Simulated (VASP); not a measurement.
# Al (Fm-3m) in VASP: single point with PBE

Aim: the single point of Al with PBE.

All numbers are computed with VASP 6.6.1; they aren't measurements. Logs are shortened: lines on timing, memory, paths and dates and some standing lists are left out, and cuts for length are marked.

### 1 The cell of the first run

Symmetry: Fm-3m, No. 225, cubic system. The conventional cell has a = 4.041 Å, b = 4.041 Å, c = 4.041 Å, α = 90.00°, β = 90.00°, γ = 90.00°. Within 3.8 Å of Al (site symmetry m-3m) lie 12 Al at 2.86 Å.

### 2 Single point, PBE

The input, INCAR:

```
SYSTEM = Al
  PREC = Accurate
  ENCUT = 500
  EDIFF = 1E-6
  ISMEAR = 0
  SIGMA = 0.1
  LREAL = .FALSE.
  LASPH = .TRUE.
  NELM = 120
  ALGO = Normal
  ISIF = 2
  LWAVE = .FALSE.
  LCHARG = .FALSE.
  GGA = PE
  NBANDS = 8
  GGA_COMPAT = .FALSE.
```

The input, KPOINTS:

```
regular mesh
0
G
  18 18 18
  0 0 0
```

The input, POSCAR:

```
Al
1.0
    0.0000000000      2.0204029286      2.0204029286
    2.0204029286      0.0000000000      2.0204029286
    2.0204029286      2.0204029286      0.0000000000
Al
1
Direct
    0.0000000000      0.0000000000      0.0000000000
```

Potentials or basis: VASP PAW PBE potentials, release 64 (Al).

Command:

```
cat potpaw_PBE.64/Al/POTCAR > POTCAR
mpirun -np 1 vasp_std > vasp.out
```

OUTCAR:

```text
SYSTEM = Al
   PREC = Accurate
   ENCUT = 500
   EDIFF = 1E-6
   ISMEAR = 0
   LREAL = .FALSE.
   LASPH = .TRUE.
   NELM = 120
   ISIF = 2
   GGA = PE

 ion  position               nearest neighbor table
   1  0.000  0.000  0.000-

  LATTYP: Found a face centered cubic cell.
 ALAT       =     4.0408058572

  Lattice vectors:

 A1 = (   0.0000000000,   2.0204029286,   2.0204029286)
 A2 = (   2.0204029286,   0.0000000000,   2.0204029286)
 A3 = (   2.0204029286,   2.0204029286,   0.0000000000)

Analysis of symmetry for initial positions (statically):
=====================================================================
 Subroutine PRICEL returns:
 Original cell was already a primitive cell.

 Routine SETGRP: Setting up the symmetry group for a
 face centered cubic supercell.

 Subroutine GETGRP returns: Found 48 space group operations
 (whereof 48 operations were pure point group operations)
 out of a pool of 48 trial point group operations.

The static configuration has the point symmetry O_h .

Analysis of symmetry for dynamics (positions and initial velocities):
=====================================================================
 Subroutine PRICEL returns:
 Original cell was already a primitive cell.

 Routine SETGRP: Setting up the symmetry group for a
 face centered cubic supercell.

 Subroutine GETGRP returns: Found 48 space group operations
 (whereof 48 operations were pure point group operations)
 out of a pool of 48 trial point group operations.

The dynamic configuration has the point symmetry O_h .

 Subroutine INISYM returns: Found 48 space group operations
 (whereof 48 operations are pure point group operations),
 and found     1 'primitive' translations

----------------------------------------------------------------------------------------

                                     Primitive cell

  volume of cell :      16.4947

  direct lattice vectors                    reciprocal lattice vectors
     0.000000000  2.020402929  2.020402929    -0.247475389  0.247475389  0.247475389
     2.020402929  0.000000000  2.020402929     0.247475389 -0.247475389  0.247475389
     2.020402929  2.020402929  0.000000000     0.247475389  0.247475389 -0.247475389

  length of vectors
     2.857281223  2.857281223  2.857281223     0.428639947  0.428639947  0.428639947

  position of ions in fractional coordinates (direct lattice)
     0.000000000  0.000000000  0.000000000

  ion indices of the primitive-cell ions
   primitive index   ion index
                 1           1

----------------------------------------------------------------------------------------

 KPOINTS: regular mesh

Automatic generation of k-mesh.
 Grid dimensions read from file:
 generate k-points for:   18   18   18

 Generating k-lattice:

  Cartesian coordinates                     Fractional coordinates (reciprocal lattice)
    -0.013748633  0.013748633  0.013748633     0.055555556  0.000000000  0.000000000
     0.013748633 -0.013748633  0.013748633     0.000000000  0.055555556  0.000000000
     0.013748633  0.013748633 -0.013748633     0.000000000  0.000000000  0.055555556

  Length of vectors
     0.023813330  0.023813330  0.023813330

  Shift w.r.t. Gamma in fractional coordinates (k-lattice)
     0.000000000  0.000000000  0.000000000

 Subroutine IBZKPT returns following result:
 ===========================================

 Found    195 irreducible k-points:

 Following reciprocal coordinates:
            Coordinates               Weight
  0.000000  0.000000  0.000000      1.000000
  0.055556  0.000000  0.000000      8.000000
  0.111111  0.000000  0.000000      8.000000
  0.166667  0.000000  0.000000      8.000000
  0.222222  0.000000  0.000000      8.000000
  0.277778  0.000000  0.000000      8.000000
[... 16 lines left out ...]
 -0.277778  0.055556  0.000000     24.000000
 -0.222222  0.055556  0.000000     24.000000
 [... further k-points ...]
   k-points           NKPTS =    195   k-points in BZ     NKDIM =    195   number of bands    NBANDS=      8
   number of dos      NEDOS =    301   number of ions     NIONS =      1
   total plane-waves  NPLWV =  13824
   dimension x,y,z NGX =    24 NGY =   24 NGZ =   24
   dimension x,y,z NGXF=    48 NGYF=   48 NGZF=   48
   ions per type =               1
   NGX,Y,Z   is equivalent  to a cutoff of  13.96, 13.96, 13.96 a.u.
   NGXF,Y,Z  is equivalent  to a cutoff of  27.93, 27.93, 27.93 a.u.
 SYSTEM =  Al
   PREC   = accura    normal or accurate (medium, high low for compatibility)
   ISTART =      0    job   : 0-new  1-cont  2-samecut
   ICHARG =      2    charge: 1-file 2-atom 10-const
   ISPIN  =      1    spin polarized calculation?
   LNONCOLLINEAR =      F non collinear calculations
   LSORBIT =      F    spin-orbit coupling
   LASPH  =      T    aspherical Exc in radial PAW
   ENCUT  =  500.0 eV  36.75 Ry    6.06 a.u.   5.21  5.21  5.21*2*pi/ulx,y,z
   NELM   =    120;   NELMIN=  2; NELMDL= -5     # of ELM steps
   EDIFF  = 0.1E-05   stopping-criterion for ELM
   LREAL  =      F    real-space projection
   EDIFFG = 0.1E-04   stopping-criterion for IOM
   NSW    =      0    number of steps for IOM
   IBRION =     -1    ionic relax: 0-MD 1-quasi-New 2-CG
   NFREE  =      0    steps in history (QN), initial steepest desc. (CG)
   ISIF   =      2    stress and relaxation
   ISYM   =      2    0-nonsym 1-usesym 2-fastsym
   POTIM  = 0.5000    time-step for ionic-motion
   TEBEG  =    0.0;   TEEND  =   0.0 temperature during run
   PSTRESS=    0.0 pullay stress
   NELECT =       3.0000    total number of electrons
   NUPDOWN=      -1.0000    fix difference up-down
   EMIN   =  10.00;   EMAX   =-10.00  energy-range for DOS
   EFERMI =   0.00;   METHOD = LEGACY
   ISMEAR =     0;   SIGMA  =   0.10  broadening in eV -4-tet -1-fermi 0-gaus
   EFERMI_NEDOS =   21; number of points for ismear=-14 and -15
   IALGO  =     38    algorithm
   IMIX   =      4    mixing-type and parameters
     AMIX     =   0.40;   BMIX     =  1.00
     AMIX_MAG =   1.60;   BMIX_MAG =  1.00
  volume/ion in A,a.u.               =      16.49       111.31
  Fermi-wavevector in a.u.,A,eV,Ry     =   0.927543  1.752802 11.705575  0.860336
  Thomas-Fermi vector in A             =   2.053624
   LORBIT       =      0    0 simple, 1 ext, 2 COOP (PROOUT), +10 PAW based schemes
   GGA     = PE    functional components
   LHFCALC =     F    Hartree Fock is set to
   AEXX    =    0.0000 exact exchange contribution
   IVDW    =     0    specifies the selected vdW correction
   LEPSILON=     F    determine dielectric tensor
   LRPA    =     F    only Hartree local field effects (RPA)
 non-spin polarized calculation
 Gauss-broadening in eV      SIGMA  =   0.10
  energy-cutoff  :      500.00
  volume of cell :       16.49
 maximum number of plane-waves:       444
 NGX is ok and might be reduce to    24

 number of electron       3.0000000 magnetization

 Free energy of the ion-electron system (eV)
  ---------------------------------------------------
  ext. energy  EPLUGINS =         0.00000000
  ---------------------------------------------------
  free energy    TOTEN  =        -3.74452417 eV

  energy without entropy =       -3.74159757  energy(sigma->0) =       -3.74306087

 E-fermi :   7.9948     XC(G=0): -10.1977

 val. band max:        7.9882799429   @ k =  -0.2778   0.2778   0.0556
 cond. band min:       7.9954105696   @ k =  -0.2778   0.5000   0.2222
 fundamental gap:      0.0071306268
 Fermi energy:         7.9948145840

 k-point     1 :       0.0000    0.0000    0.0000
  band No.  band energies     occupation
      1      -3.1330      2.00000
      2      20.6247      0.00000
      3      20.6247      0.00000
      4      20.6247      0.00000
      5      22.1190      0.00000
      6      22.1190      0.00000
      7      22.1190      0.00000
      8      24.4718      0.00000

 k-point     2 :       0.0556    0.0000    0.0000
  band No.  band energies     occupation
      1      -3.0491      2.00000
      2      19.1071      0.00000
      3      20.3129      0.00000
      4      20.3129      0.00000
      5      22.5616      0.00000
      6      22.5616      0.00000
      7      22.6936      0.00000
      8      25.3552      0.00000

 k-point     3 :       0.1111    0.0000    0.0000
  band No.  band energies     occupation
      1      -2.7976      2.00000
      2      16.8841      0.00000
      3      19.8014      0.00000
      4      19.8014      0.00000
      5      22.7565      0.00000
      6      23.4349      0.00000
      7      23.4349      0.00000
      8      25.9242      0.00000

 k-point     4 :       0.1667    0.0000    0.0000
  band No.  band energies     occupation
      1      -2.3795      2.00000
      2      14.6467      0.00000
      3      19.3558      0.00000
      4      19.3558      0.00000
      5      22.5941      0.00000
      6      24.0387      0.00000
      7      24.0387      0.00000
      8      25.2795      0.00000

 k-point     5 :       0.2222    0.0000    0.0000
  band No.  band energies     occupation
      1      -1.7961      2.00000
      2      12.4853      0.00000
      3      19.0285      0.00000
      4      19.0285      0.00000
      5      22.4235      0.00000
      6      23.2663      0.00000
      7      23.2663      0.00000
      8      26.2176      0.00000
[... 177 lines left out ...]
 k-point    22 :      -0.3333    0.0556    0.0000
  band No.  band energies     occupation
      1       0.2681      2.00000
      2       7.9512      1.46237
      3      17.1109      0.00000
      4      19.9209      0.00000
      5      20.0970      0.00000
      6      21.4705      0.00000
      7      23.0015      0.00000
      8      25.8848      0.00000

 k-point    23 :      -0.2778    0.0556    0.0000
  band No.  band energies     occupation
      1      -0.6915      2.00000
      2       9.8365      0.00000
      3      17.1284      0.00000
      4      20.0000      0.00000
      5      20.8998      0.00000
      6      22.3350      0.00000
      7      22.9539      0.00000
      8      26.6755      0.00000

 k-point    24 :      -0.2222    0.0556    0.0000
  band No.  band energies     occupation
      1      -1.4915      2.00000
      2      11.8452      0.00000
      3      17.2904      0.00000
      4      20.1425      0.00000
      5      21.8884      0.00000
      6      22.9393      0.00000
      7      23.3867      0.00000
      8      25.5893      0.00000

 [... further k-points ...]

------------------------ aborting loop because EDIFF is reached ----------------------------------------

  FORCE on cell =-STRESS in cart. coord.  units (eV):
  Direction    XX          YY          ZZ          XY          YZ          ZX
  --------------------------------------------------------------------------------------
  -------------------------------------------------------------------------------------
  Total       -0.0008623     -0.0008623     -0.0008623      0.0000000     -0.0000000      0.0000000
  in kB       -0.0837612     -0.0837612     -0.0837612      0.0000000     -0.0000000      0.0000000
  external PRESSURE =      -0.0837612 kB  Pullay stress =       0.0000000 kB

 VOLUME and BASIS-vectors are now :
 -----------------------------------------------------------------------------
  energy-cutoff  :      500.00
  volume of cell :       16.49
      direct lattice vectors                 reciprocal lattice vectors
     0.000000000  2.020402929  2.020402929    -0.247475389  0.247475389  0.247475389
     2.020402929  0.000000000  2.020402929     0.247475389 -0.247475389  0.247475389
     2.020402929  2.020402929  0.000000000     0.247475389  0.247475389 -0.247475389

 POSITION                                       TOTAL-FORCE (eV/Angst)
 -----------------------------------------------------------------------------------
      0.00000      0.00000      0.00000         0.000000      0.000000      0.000000
 -----------------------------------------------------------------------------------
    total drift:                               -0.000000      0.000000      0.000000

  FREE ENERGIE OF THE ION-ELECTRON SYSTEM (eV)
  ---------------------------------------------------
  free  energy   TOTEN  =        -3.7445241653 eV

  energy  without entropy=       -3.7415975665  energy(sigma->0) =       -3.74306087
```

Run time: 15 s. Hardware: 1 thread of Intel Xeon 8481C, shared host; peak memory 0.14 GiB.

What came out:

```yaml
Free_energy: -3.7445 eV
Pressure: 0.0 GPa
Band_gap_on_the_k_mesh: zero (an odd number of electrons rules out a gap without spin polarisation)
```
